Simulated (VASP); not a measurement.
HfO2:

```
CELL_PARAMETERS angstrom
0.00000 2.55750 2.55750
2.55750 0.00000 2.55750
2.55750 2.55750 0.00000
ATOMIC_POSITIONS crystal
Hf 0.00000 0.00000 0.00000
O 0.25000 0.25000 0.25000
O 0.75000 0.75000 0.75000
```

```yaml
Program: VASP 6.6.1
Task: relaxation of cell and atoms
Functional: r2SCAN
Potentials_or_basis: VASP PAW PBE potentials, release 64 (Hf_pv, O)
Cutoff: 660 eV
k_mesh: 8 × 8 × 8
Occupations: gaussian, width 0.01 eV
Spin: no spin polarisation
```

At the start: pressure -12.4 GPa; volume 11.15 Å³/atom.

Problem. Where does the relaxation end?

Solution. Over 3 steps the energy falls by 21.5 meV/atom and the volume is 10.63 Å³/atom (-4.7 %); space group Fm-3m (No. 225, to 0.1 Å) before and after.

Step by step:
```csv
step,energy change (eV),largest force (eV/Å),pressure (GPa),volume (Å³)
1,0.0000,0.0000,-12.40,33.46
2,0.1166,0.0000,25.91,29.45
3,-0.0644,0.0000,-0.35,31.89
```

Final structure:
```xyz
3
Lattice="0.0000 2.5169 2.5169 2.5169 0.0000 2.5169 2.5169 2.5169 0.0000" Properties=species:S:1:pos:R:3 pbc="T T T"
Hf    0.0000    0.0000    0.0000
O     1.2584    1.2584    1.2584
O     3.7753    3.7753    3.7753
```

Caveat: the PAW data sets were made with another functional, which shifts forces and pressure a little.

Run time: the r2SCAN cell relaxation behind this (3 atoms in its input) took 6.5 min on one MPI rank of Intel Xeon 8481C. The command was `mpirun -np 1 vasp_std > vasp.out`. The host was shared with other jobs, which can slow a run.
